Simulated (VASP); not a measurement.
# AlCu3 (Fm-3m) in VASP: vibrations by perturbation theory with LDA

Aim: the vibrations by perturbation theory of AlCu3 with LDA.

Program: VASP 6.6.1. These are calculated values, not measurements. Logs are shortened: lines on timing, memory, paths and dates and some standing lists are left out, and cuts for length are marked.

### 1 The cell of the first run

The structure is cubic, space group Fm-3m (No. 225). Conventional cell: a = 5.738 Å, b = 5.738 Å, c = 5.738 Å, α = 90.00°, β = 90.00°, γ = 90.00°. Al (site symmetry m-3m) has 14 Cu at 2.48 to 2.87 Å within 3.3 Å. Cu (site symmetry m-3m) has 8 Cu at 2.48 Å and 6 Al at 2.87 Å within 3.3 Å. Within 3.3 Å of Cu (site symmetry -43m) lie 4 Al at 2.48 Å and 10 Cu at 2.48 to 2.87 Å.

### 2 Vibrations by perturbation theory, LDA (11.81 Å³/atom)

The input, INCAR:

```
PREC = Accurate
ENCUT = 520
EDIFF = 1E-8
ISMEAR = -1
SIGMA = 0.15
LREAL = F
LASPH = T
NELM = 80
ALGO = Normal
ISIF = 2
LWAVE = F
LCHARG = F
GGA = CA
IBRION = 8
NSW = 1
```

The input, KPOINTS:

```
regular mesh
0
Gamma
  12 12 12
```

The input, POSCAR:

```
AlCu3
1.0
    0.0000000000      2.8688762066      2.8688762066
    2.8688762066      0.0000000000      2.8688762066
    2.8688762066      2.8688762066      0.0000000000
Al Cu
1 3
Direct
    0.0000000000      0.0000000000      0.0000000000
    0.5000000000      0.5000000000      0.5000000000
    0.2500000000      0.2500000000      0.2500000000
    0.7500000000      0.7500000000      0.7500000000
```

Potentials or basis: VASP PAW LDA potentials, release 64 (Al, Cu).

Started as:

```sh
$ cat potpaw_LDA.64/Al/POTCAR potpaw_LDA.64/Cu/POTCAR > POTCAR
$ mpirun -np 1 vasp_std > vasp.out
```

OUTCAR:

```text
PREC = Accurate
   ENCUT = 520
   EDIFF = 1E-8
   ISMEAR = -1
   LREAL = F
   LASPH = T
   NELM = 80
   ISIF = 2
   GGA = CA
   IBRION = 8
   NSW = 1

 ion  position               nearest neighbor table
   1  0.000  0.000  0.000-   4 2.48   4 2.48   4 2.48   3 2.48   4 2.48   3 2.48   3 2.48   3 2.48
                             2 2.87   2 2.87   2 2.87   2 2.87   2 2.87   2 2.87
   2  0.500  0.500  0.500-   3 2.48   3 2.48   3 2.48   3 2.48   4 2.48   4 2.48   4 2.48   4 2.48
                             1 2.87   1 2.87   1 2.87   1 2.87   1 2.87   1 2.87
   3  0.250  0.250  0.250-   1 2.48   1 2.48   1 2.48   1 2.48   2 2.48   2 2.48   2 2.48   2 2.48

   4  0.750  0.750  0.750-   2 2.48   2 2.48   2 2.48   1 2.48   2 2.48   1 2.48   1 2.48   1 2.48

  LATTYP: Found a face centered cubic cell.
 ALAT       =     5.7377524132

  Lattice vectors:

 A1 = (   0.0000000000,   2.8688762066,   2.8688762066)
 A2 = (   2.8688762066,   0.0000000000,   2.8688762066)
 A3 = (   2.8688762066,   2.8688762066,   0.0000000000)

Analysis of symmetry for initial positions (statically):
=====================================================================
 Subroutine PRICEL returns:
 Original cell was already a primitive cell.

 Routine SETGRP: Setting up the symmetry group for a
 face centered cubic supercell.

 Subroutine GETGRP returns: Found 48 space group operations
 (whereof 48 operations were pure point group operations)
 out of a pool of 48 trial point group operations.

The static configuration has the point symmetry O_h .

Analysis of symmetry for dynamics (positions and initial velocities):
=====================================================================
 Subroutine PRICEL returns:
 Original cell was already a primitive cell.

 Routine SETGRP: Setting up the symmetry group for a
 face centered cubic supercell.

 Subroutine GETGRP returns: Found 48 space group operations
[... 791 lines left out ...]
    total drift:                                0.000000     -0.000000      0.000000

  FREE ENERGIE OF THE ION-ELECTRON SYSTEM (eV)
  ---------------------------------------------------
  free  energy   TOTEN  =       -19.0831899449 eV

  energy  without entropy=      -19.0078719779  energy(sigma->0) =      -19.04553096

[... ionic steps 2 to 9 ...]

--------------------------------------- Ionic step       10  -------------------------------------------

 Free energy of the ion-electron system (eV)
  ---------------------------------------------------
  ---------------------------------------------------
  free energy    TOTEN  =        -0.24369149 eV

  energy without entropy =       -0.24369149

------------------------ aborting loop because EDIFF is reached ----------------------------------------

 INTERNAL STRAIN TENSOR  FOR ION    3  DIRECTION 1   (eV/Angst):
 -----------------------------------------------------------------------------
    -0.00427  0.00000  0.00000
     0.00000  0.00468 -0.00846
     0.00000 -0.00846  0.00468

 INTERNAL STRAIN TENSOR FOR ION    4 for displacements in x,y,z  (eV/Angst):
          X           Y           Z          XY          YZ          ZX
  --------------------------------------------------------------------------------
  x    -0.00000     0.00000     0.00000     0.00000     0.00846     0.00000
  y     0.00000    -0.00000     0.00000     0.00000     0.00000     0.00846
  z     0.00000     0.00000    -0.00000     0.00846     0.00000     0.00000

 SECOND DERIVATIVES (NOT SYMMETRIZED)
 ------------------------------------
               1X          1Y          1Z          2X          2Y          2Z          3X          3Y          3Z          4X          4Y          4Z
  1X    -7.153681    0.000000    0.000000    0.569169    0.000000    0.000000    3.292256    0.000000    0.000000    3.292256    0.000000    0.000000
  1Y     0.000000   -7.153681    0.000000    0.000000    0.569169    0.000000    0.000000    3.292256    0.000000    0.000000    3.292256    0.000000
  1Z     0.000000    0.000000   -7.153681    0.000000    0.000000    0.569169    0.000000    0.000000    3.292256    0.000000    0.000000    3.292256
  2X     0.564156    0.000000    0.000000   -6.117124    0.000000    0.000000    2.776484    0.000000    0.000000    2.776484    0.000000    0.000000
  2Y     0.000000    0.564156    0.000000    0.000000   -6.117124    0.000000    0.000000    2.776484    0.000000    0.000000    2.776484    0.000000
  2Z     0.000000    0.000000    0.564156    0.000000    0.000000   -6.117124    0.000000    0.000000    2.776484    0.000000    0.000000    2.776484
  3X     3.289804    0.000000    0.000000    2.778190    0.000000    0.000000   -5.998538    0.000000    0.000000   -0.069456   -0.000000   -0.000000
  3Y     0.000000    3.289804    0.000000    0.000000    2.778190    0.000000    0.000000   -5.998538    0.000000   -0.000000   -0.069456    0.000000
  3Z     0.000000    0.000000    3.289804    0.000000    0.000000    2.778190    0.000000    0.000000   -5.998538   -0.000000    0.000000   -0.069456
  4X     3.289804    0.000000    0.000000    2.778190    0.000000    0.000000   -0.069456   -0.000000   -0.000000   -5.998538    0.000000    0.000000
  4Y     0.000000    3.289804    0.000000    0.000000    2.778190    0.000000   -0.000000   -0.069456    0.000000    0.000000   -5.998538    0.000000
  4Z     0.000000    0.000000    3.289804    0.000000    0.000000    2.778190   -0.000000    0.000000   -0.069456    0.000000    0.000000   -5.998538

 Eigenvectors and eigenvalues of the dynamical matrix
 ----------------------------------------------------

   1 f  =    8.874330 THz    55.759058 2PiTHz  296.015775 cm-1    36.701262 meV
             X         Y         Z           dx          dy          dz
      0.000000  0.000000  0.000000    -0.885229   -0.029282   -0.000000
      2.868876  2.868876  2.868876    -0.071773   -0.002374   -0.000000
      1.434438  1.434438  1.434438     0.324134    0.010722   -0.000000
      4.303314  4.303314  4.303314     0.324134    0.010722   -0.000000
[... 71 lines left out ...]
  12 f/i=    0.002560 THz     0.016088 2PiTHz    0.085407 cm-1     0.010589 meV
             X         Y         Z           dx          dy          dz
      0.000000  0.000000  0.000000    -0.042224   -0.015724   -0.348952
      2.868876  2.868876  2.868876    -0.064883   -0.024162   -0.536208
      1.434438  1.434438  1.434438    -0.064842   -0.024147   -0.535871
      4.303314  4.303314  4.303314    -0.064842   -0.024147   -0.535871

--------------------------------------------------------------------------------------------------------

 ELASTIC MODULI CONTR FROM IONIC RELAXATION (kBar)
 Direction    XX          YY          ZZ          XY          YZ          ZX
 --------------------------------------------------------------------------------
 XX          -0.0000      0.0000      0.0000     -0.0000      0.0000     -0.0000
 YY           0.0000     -0.0000      0.0000     -0.0000     -0.0000      0.0000
 ZZ           0.0000      0.0000     -0.0000      0.0000     -0.0000     -0.0000
 XY          -0.0000     -0.0000      0.0000     -0.0008     -0.0000     -0.0000
 YZ           0.0000     -0.0000     -0.0000     -0.0000     -0.0008     -0.0000
 ZX          -0.0000      0.0000     -0.0000     -0.0000     -0.0000     -0.0008
 --------------------------------------------------------------------------------
```

stdout:

```text
POSCAR found type information on POSCAR AlCu
 POSCAR found :  2 types and       4 ions
 scaLAPACK will be used
 LDA part: xc-table for (Slater(with rela. corr.)+CA(PZ))
 , standard interpolation
 POSCAR, INCAR and KPOINTS ok, starting setup
 FFT: planning ... GRIDC
 FFT: planning ... GRID_SOFT
 FFT: planning ... GRID
 WAVECAR not read
 entering main loop
 Linear response reoptimize wavefunctions to high precision
 Linear response DOF=           3
 Linear response progress:
 first order change of Fermi-energy   0.52277E-04
 force on displaced ion       1 direction 1 :  -7.154   0.000   0.000
 Linear response progress:
 first order change of Fermi-energy   0.11071E-03
 force on displaced ion       2 direction 1 :  -6.117   0.000   0.000
 Linear response progress:
 first order change of Fermi-energy   0.15572E-05
 force on displaced ion       3 direction 1 :  -5.999  -0.000  -0.000
 Linear response finished
```

Wall time 17 min (1 thread of Intel Xeon 8481C, shared host); peak memory 0.64 GiB.

Results:

| Quantity | Value |
| --- | --- |
| Highest phonon frequency at Γ | 296 cm⁻¹ |

Phonon frequencies in cm⁻¹ (negative: imaginary):
```tsv
q point	frequencies
(0.000, 0.000, 0.000)	0 0 0 159 159 159 191 191 191 296 296 296
```

Caveat: the cell stands under pressure or tension, which shifts response properties.
